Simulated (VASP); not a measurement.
# LiBeF3 (Pm-3m) in VASP: relaxation of cell and atoms with PBE

Aim: the relaxation of cell and atoms of LiBeF3 with PBE.

Everything below comes from runs of VASP 6.6.1. Logs are shortened: lines on timing, memory, paths and dates and some standing lists are left out, and cuts for length are marked.

## (1) The cell of the first run

The structure is cubic, space group Pm-3m (No. 221). The conventional cell has a = 3.611 Å, b = 3.611 Å, c = 3.611 Å, α = 90.00°, β = 90.00°, γ = 90.00°. Li (site symmetry m-3m) has 6 F at 1.81 Å within 2.4 Å. Be (site symmetry m-3m) has 12 F at 2.55 Å and 8 Li at 3.13 Å within 3.4 Å. Within 2.4 Å of F (site symmetry 4/mmm) lie 2 Li at 1.81 Å.

The cell was generated, and may not be a known phase.

## (2) Relaxation of cell and atoms, PBE

INCAR

```
SYSTEM = LiBeF3
ALGO     = Normal         ! electronic algorithm
EDIFF    = 1E-7           ! SCF threshold, eV
EDIFFG   = -0.04          ! ionic threshold
ENCUT    = 750            ! plane-wave cutoff, eV
GGA      = PE             ! functional
GGA_COMPAT= .False.      
IBRION   = 2              ! ionic algorithm
ISIF     = 3              ! what is computed and relaxed
ISMEAR   = 0              ! smearing method
LASPH    = .True.         ! aspherical terms in the spheres
LCHARG   = .False.        ! write CHGCAR
LREAL    = .False.        ! projectors in reciprocal space
LWAVE    = .False.        ! write WAVECAR
NELM     = 120            ! most SCF steps
NELMIN   = 4            
NSW      = 90             ! ionic steps
PREC     = Accurate       ! precision mode
SIGMA    = 0.1            ! smearing width, eV
```

KPOINTS

```
k-points
0
Gamma
  6 6 6
  0 0 0
```

POSCAR

```
LiBeF3
1.0
    3.6112611400      0.0000000000      0.0000000000
    0.0000000000      3.6112611400      0.0000000000
    0.0000000000      0.0000000000      3.6112611400
Li Be F
1 1 3
Direct
    0.5000000000      0.5000000000      0.5000000000
    0.0000000000      0.0000000000      0.0000000000
    0.0000000000      0.5000000000      0.5000000000
    0.5000000000      0.0000000000      0.5000000000
    0.5000000000      0.5000000000      0.0000000000
```

Potentials or basis: VASP PAW PBE potentials, release 64 (Li_sv, Be, F).

The run is started by

```console
$ cat potpaw_PBE.64/Li_sv/POTCAR potpaw_PBE.64/Be/POTCAR potpaw_PBE.64/F/POTCAR > POTCAR
$ mpirun -np 1 vasp_std > vasp.out
```

OUTCAR:

```text
SYSTEM = LiBeF3
   EDIFF = 1E-7
   EDIFFG = -0.04
   ENCUT = 750
   GGA = PE
   IBRION = 2
   ISIF = 3
   ISMEAR = 0
   LASPH = .True.
   LREAL = .False.
   NELM = 120
   NELMIN = 4
   NSW = 90
   PREC = Accurate

 ion  position               nearest neighbor table
   1  0.500  0.500  0.500-   3 1.81   4 1.81   5 1.81   5 1.81   4 1.81   3 1.81
   2  0.000  0.000  0.000-
   3  0.000  0.500  0.500-   1 1.81   1 1.81
   4  0.500  0.000  0.500-   1 1.81   1 1.81
   5  0.500  0.500  0.000-   1 1.81   1 1.81

  LATTYP: Found a simple cubic cell.
 ALAT       =     3.6112611400

  Lattice vectors:

 A1 = (   3.6112611400,   0.0000000000,   0.0000000000)
 A2 = (   0.0000000000,   3.6112611400,   0.0000000000)
 A3 = (   0.0000000000,   0.0000000000,   3.6112611400)

Analysis of symmetry for initial positions (statically):
=====================================================================
 Subroutine PRICEL returns:
 Original cell was already a primitive cell.

 Routine SETGRP: Setting up the symmetry group for a
 simple cubic supercell.

 Subroutine GETGRP returns: Found 48 space group operations
 (whereof 48 operations were pure point group operations)
 out of a pool of 48 trial point group operations.

The static configuration has the point symmetry O_h .

Analysis of symmetry for dynamics (positions and initial velocities):
=====================================================================
 Subroutine PRICEL returns:
 Original cell was already a primitive cell.

 Routine SETGRP: Setting up the symmetry group for a
 simple cubic supercell.

 Subroutine GETGRP returns: Found 48 space group operations
 (whereof 48 operations were pure point group operations)
 out of a pool of 48 trial point group operations.

The dynamic configuration has the point symmetry O_h .

 Subroutine INISYM returns: Found 48 space group operations
 (whereof 48 operations are pure point group operations),
 and found     1 'primitive' translations

----------------------------------------------------------------------------------------

                                     Primitive cell

  volume of cell :      47.0952

  direct lattice vectors                    reciprocal lattice vectors
     3.611261140  0.000000000  0.000000000     0.276911572  0.000000000  0.000000000
     0.000000000  3.611261140  0.000000000     0.000000000  0.276911572  0.000000000
     0.000000000  0.000000000  3.611261140     0.000000000  0.000000000  0.276911572

  length of vectors
     3.611261140  3.611261140  3.611261140     0.276911572  0.276911572  0.276911572

  position of ions in fractional coordinates (direct lattice)
     0.500000000  0.500000000  0.500000000
     0.000000000  0.000000000  0.000000000
     0.000000000  0.500000000  0.500000000
     0.500000000  0.000000000  0.500000000
     0.500000000  0.500000000  0.000000000

  ion indices of the primitive-cell ions
   primitive index   ion index
                 1           1
                 2           2
                 3           3
                 4           4
                 5           5

----------------------------------------------------------------------------------------

 KPOINTS: k-points

Automatic generation of k-mesh.
 Grid dimensions read from file:
 generate k-points for:    6    6    6

 Generating k-lattice:

  Cartesian coordinates                     Fractional coordinates (reciprocal lattice)
     0.046151929  0.000000000  0.000000000     0.166666667  0.000000000  0.000000000
     0.000000000  0.046151929  0.000000000     0.000000000  0.166666667  0.000000000
     0.000000000  0.000000000  0.046151929     0.000000000  0.000000000  0.166666667

  Length of vectors
     0.046151929  0.046151929  0.046151929

  Shift w.r.t. Gamma in fractional coordinates (k-lattice)
     0.000000000  0.000000000  0.000000000

 Subroutine IBZKPT returns following result:
 ===========================================

 Found     20 irreducible k-points:

 Following reciprocal coordinates:
            Coordinates               Weight
  0.000000  0.000000  0.000000      1.000000
  0.166667  0.000000  0.000000      6.000000
  0.333333  0.000000  0.000000      6.000000
  0.500000  0.000000  0.000000      3.000000
  0.166667  0.166667  0.000000     12.000000
  0.333333  0.166667  0.000000     24.000000
[... 12 lines left out ...]
  0.500000  0.500000  0.333333      6.000000
  0.500000  0.500000  0.500000      1.000000
   k-points           NKPTS =     20   k-points in BZ     NKDIM =     20   number of bands    NBANDS=     17
   number of dos      NEDOS =    301   number of ions     NIONS =      5
   total plane-waves  NPLWV =  32768
   dimension x,y,z NGX =    32 NGY =   32 NGZ =   32
   dimension x,y,z NGXF=    64 NGYF=   64 NGZF=   64
   ions per type =               1   1   3
   NGX,Y,Z   is equivalent  to a cutoff of  14.73, 14.73, 14.73 a.u.
   NGXF,Y,Z  is equivalent  to a cutoff of  29.46, 29.46, 29.46 a.u.
 SYSTEM =  LiBeF3
   PREC   = accura    normal or accurate (medium, high low for compatibility)
   ISTART =      0    job   : 0-new  1-cont  2-samecut
   ICHARG =      2    charge: 1-file 2-atom 10-const
   ISPIN  =      1    spin polarized calculation?
   LNONCOLLINEAR =      F non collinear calculations
   LSORBIT =      F    spin-orbit coupling
   LASPH  =      T    aspherical Exc in radial PAW
   ENCUT  =  750.0 eV  55.12 Ry    7.42 a.u.   8.06  8.06  8.06*2*pi/ulx,y,z
   NELM   =    120;   NELMIN=  4; NELMDL= -5     # of ELM steps
   EDIFF  = 0.1E-06   stopping-criterion for ELM
   LREAL  =      F    real-space projection
   EDIFFG = -.4E-01   stopping-criterion for IOM
   NSW    =     90    number of steps for IOM
   IBRION =      2    ionic relax: 0-MD 1-quasi-New 2-CG
   NFREE  =      1    steps in history (QN), initial steepest desc. (CG)
   ISIF   =      3    stress and relaxation
   ISYM   =      2    0-nonsym 1-usesym 2-fastsym
   POTIM  = 0.5000    time-step for ionic-motion
   TEBEG  =    0.0;   TEEND  =   0.0 temperature during run
   PSTRESS=    0.0 pullay stress
   NELECT =      26.0000    total number of electrons
   NUPDOWN=      -1.0000    fix difference up-down
   EMIN   =  10.00;   EMAX   =-10.00  energy-range for DOS
   EFERMI =   0.00;   METHOD = LEGACY
   ISMEAR =     0;   SIGMA  =   0.10  broadening in eV -4-tet -1-fermi 0-gaus
   EFERMI_NEDOS =   21; number of points for ismear=-14 and -15
   IALGO  =     38    algorithm
   IMIX   =      4    mixing-type and parameters
     AMIX     =   0.40;   BMIX     =  1.00
     AMIX_MAG =   1.60;   BMIX_MAG =  1.00
  volume/ion in A,a.u.               =       9.42        63.56
  Fermi-wavevector in a.u.,A,eV,Ry     =   1.342993  2.537889 24.539875  1.803630
  Thomas-Fermi vector in A             =   2.471102
   LORBIT       =      0    0 simple, 1 ext, 2 COOP (PROOUT), +10 PAW based schemes
   GGA     = PE    functional components
   LHFCALC =     F    Hartree Fock is set to
   AEXX    =    0.0000 exact exchange contribution
   IVDW    =     0    specifies the selected vdW correction
   LEPSILON=     F    determine dielectric tensor
   LRPA    =     F    only Hartree local field effects (RPA)
 conjugate gradient relaxation of ions
 non-spin polarized calculation
 Gauss-broadening in eV      SIGMA  =   0.10
  energy-cutoff  :      750.00
  volume of cell :       47.10
 maximum number of plane-waves:      2272
   NGX = 17   NGY = 17   NGZ = 17

--------------------------------------- Ionic step        1  -------------------------------------------

 number of electron      25.9999969 magnetization

 Free energy of the ion-electron system (eV)
  ---------------------------------------------------
  ext. energy  EPLUGINS =         0.00000000
  ---------------------------------------------------
  free energy    TOTEN  =       -19.94378845 eV

  energy without entropy =      -19.94378845  energy(sigma->0) =      -19.94378845

 E-fermi :   0.3715     XC(G=0):  -9.8253

 val. band max:       -0.0869606270   @ k =   0.5000   0.5000   0.5000
 cond. band min:       1.3067488306   @ k =   0.0000   0.0000   0.0000
 fundamental gap:      1.3937094576
 Fermi energy:         0.3715244355

 k-point     1 :       0.0000    0.0000    0.0000
  band No.  band energies     occupation
      1     -39.9751      2.00000
      2     -20.8787      2.00000
      3     -19.6471      2.00000
      4     -19.6471      2.00000
      5      -3.5733      2.00000
      6      -3.5733      2.00000
[... 9 lines left out ...]
     16       8.3949      0.00000
     17       8.3949      0.00000
[... 439 lines left out ...]
 POSITION                                       TOTAL-FORCE (eV/Angst)
 -----------------------------------------------------------------------------------
      1.77922      1.77922      1.77922        -0.000000      0.000000      0.000000
      0.00000      0.00000      0.00000         0.000000      0.000000      0.000000
      0.00000      1.77922      1.77922        -0.000000      0.000000      0.000000
      1.77922      0.00000      1.77922         0.000000     -0.000000      0.000000
      1.77922      1.77922      0.00000         0.000000      0.000000      0.000000
 -----------------------------------------------------------------------------------
    total drift:                                0.000000     -0.000000     -0.000000

  FREE ENERGIE OF THE ION-ELECTRON SYSTEM (eV)
  ---------------------------------------------------
  free  energy   TOTEN  =       -19.9871751720 eV

  energy  without entropy=      -19.9871751720  energy(sigma->0) =      -19.98717517

--------------------------------------- Ionic step        3  -------------------------------------------

 number of electron      25.9999995 magnetization

 Free energy of the ion-electron system (eV)
  ---------------------------------------------------
  ext. energy  EPLUGINS =         0.00000000
  ---------------------------------------------------
  free energy    TOTEN  =       -19.99074019 eV

  energy without entropy =      -19.99074019  energy(sigma->0) =      -19.99074019

 E-fermi :   0.7947     XC(G=0): -10.1014

 val. band max:        0.3678098976   @ k =   0.5000   0.5000   0.5000
 cond. band min:       1.9566964021   @ k =   0.0000   0.0000   0.0000
 fundamental gap:      1.5888865045
 Fermi energy:         0.7946974244

 k-point     1 :       0.0000    0.0000    0.0000
  band No.  band energies     occupation
      1     -39.4903      2.00000
      2     -20.6787      2.00000
      3     -19.2826      2.00000
      4     -19.2826      2.00000
      5      -3.4239      2.00000
      6      -3.4239      2.00000
[... 9 lines left out ...]
     16       9.2342      0.00000
     17       9.2342      0.00000
[... 400 lines left out ...]
 POSITION                                       TOTAL-FORCE (eV/Angst)
 -----------------------------------------------------------------------------------
      1.76977      1.76977      1.76977        -0.000000     -0.000000      0.000000
      0.00000      0.00000      0.00000         0.000000     -0.000000      0.000000
      0.00000      1.76977      1.76977        -0.000000      0.000000      0.000000
      1.76977      0.00000      1.76977         0.000000      0.000000      0.000000
      1.76977      1.76977      0.00000         0.000000     -0.000000      0.000000
 -----------------------------------------------------------------------------------
    total drift:                                0.000000     -0.000000     -0.000000

  FREE ENERGIE OF THE ION-ELECTRON SYSTEM (eV)
  ---------------------------------------------------
  free  energy   TOTEN  =       -19.9907401854 eV

  energy  without entropy=      -19.9907401854  energy(sigma->0) =      -19.99074019

 reached required accuracy - stopping structural energy minimisation
```

Wall time 57 s (1 thread of Intel Xeon 8481C, shared host); peak memory 0.19 GiB.

What came out:

```yaml
Free_energy: -19.9907 eV
Relaxed_volume: 8.87 Å³/atom
Relaxed_cell: a = 3.540 Å, b = 3.540 Å, c = 3.540 Å, α = 90.00°, β = 90.00°, γ = 90.00°
Space_group_after_relaxing_to_0.1_Å: Pm-3m (No. 221)
Energy_gained_by_relaxing: 9.4 meV/atom
Ionic_steps: 3
Pressure_after_relaxing: 0.0 GPa
Band_gap_on_the_k_mesh: 1.59 eV (least direct gap 1.94 eV)
```

Step by step:
```
step  energy change (eV)  largest force (eV/Å)  pressure (GPa)  volume (Å³)
   1              0.0000                0.0000           -5.16        47.10
   2             -0.0434                0.0000           -1.54        45.06
   3             -0.0470                0.0000           -0.05        44.34
```

Final structure:
```yaml
crystal:
  lattice:
    - [3.53954, 0.00000, 0.00000]
    - [0.00000, 3.53954, 0.00000]
    - [0.00000, 0.00000, 3.53954]
  atoms:
    - { symbol: Li, position: [0.50000, 0.50000, 0.50000] }
    - { symbol: Be, position: [0.00000, 0.00000, 0.00000] }
    - { symbol: F, position: [0.00000, 0.50000, 0.50000] }
    - { symbol: F, position: [0.50000, 0.00000, 0.50000] }
    - { symbol: F, position: [0.50000, 0.50000, 0.00000] }
```

Levels at points of the mesh, in eV from the valence-band top:
```csv
k point,band 10,band 11,band 12,band 13,band 14,band 15,band 16,band 17
"(0.00, 0.00, 0.00)",-0.99,-0.35,-0.35,-0.35,1.59,8.87,8.87,8.87
"(0.50, 0.00, 0.00)",-1.46,-1.40,-0.48,-0.48,4.77,5.40,8.09,8.09
"(0.50, 0.50, 0.00)",-1.56,-1.56,-0.23,-0.02,5.07,7.03,7.03,7.31
"(0.50, 0.50, 0.50)",-0.22,0.00,0.00,0.00,3.18,8.24,8.24,8.24
```

A k mesh can miss the band edges.
